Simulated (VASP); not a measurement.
Wanted: the native input for a VASP 6.6.1 run.

- Task: single point
- Functional: LDA
- Potentials or basis: VASP PAW LDA potentials, release 64 (Si)
- Cutoff: 400 eV
- k mesh: 2 × 2 × 2
- Occupations: gaussian, width 0.05 eV
- Spin: no spin polarisation
- Dipole correction: no
- Further INCAR settings: ALGO = Normal; EDIFF = 1e-06; NBANDS = 48

The structure of Si (a cell with a defect) lies in POSCAR:

```
Si
1.0
    0.0000000000      5.4300000000      5.4300000000
    5.4300000000      0.0000000000      5.4300000000
    5.4300000000      5.4300000000      0.0000000000
Si
17
Direct
   -0.0147964088     -0.0151085635     -0.0152848066
    0.1103844383      0.1098282689      0.1096315838
    0.0083864641      0.0076061694      0.4776531308
    0.1283011050      0.1279576427      0.6141716390
    0.0080653775      0.4778690608      0.0075830571
    0.1281562615      0.6143371087      0.1278192449
    0.0102869245      0.4992303867      0.4990845304
    0.1444464088      0.6178907919      0.6178900552
    0.4784173112      0.0074044199      0.0077022099
    0.6146428177      0.1278426335      0.1278393186
    0.4995424494      0.0099785451      0.4990798343
    0.6185283610      0.1438491713      0.6178305709
    0.4994523941      0.4991452118      0.0099360037
    0.6185264273      0.6178299263      0.1438378453
    0.5123446593      0.5117686004      0.5117091160
    0.6369868324      0.6366923573      0.6366279006
    0.8471353591      0.8467478821      0.8462941068
```

The input as run:

INCAR

```
SYSTEM = Si
  PREC = Accurate
  ENCUT = 400
  EDIFF = 1E-6
  ISMEAR = 0
  SIGMA = 0.05
  LREAL = .False.
  LASPH = .True.
  NELM = 120
  ALGO = Normal
  ISIF = 2
  LWAVE = .False.
  LCHARG = .True.
  GGA = CA
  LELF = .True.
  LVHAR = .True.
  NBANDS = 48
  GGA_COMPAT = .False.
```

KPOINTS

```
Automatic mesh
0
Gamma
  2 2 2
  0 0 0
```

Potentials or basis: VASP PAW LDA potentials, release 64 (Si).

Command:

```bash
$ cat potpaw_LDA.64/Si/POTCAR > POTCAR
$ mpirun -np 1 vasp_std > vasp.out
```

Results of the run:

```
Pressure               : 1.3 GPa
Largest force          : 0.688 eV/Å
Band gap on the k mesh : zero (bands 34 and 35 overlap by 0.07 eV)
```

Caveat: the k points lie up to 0.50 Å⁻¹ apart.

Run time: 96 s on 1 thread of Intel Xeon 8481C, with other jobs on the host, peak memory 0.27 GiB.
